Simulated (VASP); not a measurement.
Runs of VASP 6.6.1 on EuNi3. The structure is that of space group Pm-3m (No. 221), or close to it. The cells are those of the table. 

| cell | gap on the mesh (eV) | pressure (GPa) | moment (μB) |
| --- | --- | --- | --- |
| a = 3.862 Å, 4 atoms | none | (b) | 5.95 |
| a = 3.914 Å, 4 atoms | none | -0.4 | 5.95 |
| a = 3.964 Å, 4 atoms | none | -3.8 | 5.95 |
| a = 3.835 Å, 4 atoms | none | (a) | 5.94 |
| a = 3.809 Å, 4 atoms | none | 9.2 | 5.94 |

Alike in all rows: task single point; level PBE; potentials or basis VASP PAW PBE potentials, release 64 (Eu, Ni); spin collinear, ferromagnetic start; k mesh 7 × 7 × 7; cutoff (eV) 520; smearing fermi-dirac 0.05 eV.

Task: Estimate the missing entries.

Result: (a) 6.4; (b) 3.8.

Caveats: spin-orbit coupling is left out, which moves the levels of the heavy elements; without U or exact exchange the f levels are misplaced, which can close gaps and shift moments and volumes.

A k mesh can miss the band edges, and the runs leave out spin-orbit coupling on Eu.

A gap of «none» marks levels without a gap at the run's occupations.

Cost: 5 timed runs behind this (PBE single point; inputs of 4 atoms) took 2.3 to 3.8 min of wall time each (median 2.7 min), on one MPI rank of Intel Xeon 6975P-C (Granite Rapids) or virtual AMD Turin. Launch command: `mpirun -np 1 vasp_std > vasp.out`. The hosts were shared with other jobs, which can slow a run.
